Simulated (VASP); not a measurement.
Crystal: SmW2.

```
CELL_PARAMETERS angstrom
0.00000 3.08231 3.08231
3.08231 0.00000 3.08231
3.08231 3.08231 0.00000
ATOMIC_POSITIONS crystal
Sm 0.00000 0.00000 0.00000
W 0.25000 0.25000 0.25000
W 0.75000 0.75000 0.75000
```

The cell was generated, and may not be a known phase.

| Quantity | Value |
| --- | --- |
| Program | VASP 6.6.1 |
| Task | relaxation of cell and atoms |
| Functional | PBE |
| Potentials or basis | VASP PAW PBE potentials, release 64 (Sm_3, W_sv), 4f in core |
| Cutoff | 500 eV |
| k mesh | 6 × 6 × 6 |
| Occupations | gaussian, width 0.1 eV |
| Spin | no spin polarisation |

At the start: pressure 19.6 GPa; volume 19.52 Å³/atom.

Where does the relaxation end?

Over 4 steps the energy falls by 168.3 meV/atom and the volume is 22.69 Å³/atom (+16.2 %); space group Fm-3m (No. 225, to 0.1 Å) before and after.

Step by step:
| step | energy change (eV) | largest force (eV/Å) | pressure (GPa) | volume (Å³) |
| --- | --- | --- | --- | --- |
| 1 | 0.0000 | 0.0000 | 19.62 | 58.57 |
| 2 | 0.0535 | 0.0000 | -11.56 | 81.27 |
| 3 | -0.5045 | 0.0000 | -0.48 | 68.34 |
| 4 | -0.5050 | 0.0000 | -0.08 | 68.06 |

Final structure:
```xyz
3
Lattice="0.0000 3.2405 3.2405 3.2405 0.0000 3.2405 3.2405 3.2405 0.0000" Properties=species:S:1:pos:R:3 pbc="T T T"
Sm    0.0000    0.0000    0.0000
W     1.6203    1.6203    1.6203
W     4.8608    4.8608    4.8608
```

Caveat: the volume moved by over 15 % at a fixed basis, so the end points are rough.

The PBE cell relaxation behind this (3 atoms in its input) took 2 min of wall time on one MPI rank of Intel Xeon 8259CL. Launch command: `mpirun -np 1 vasp_std > vasp.out`. The host was shared, so the time is rough.
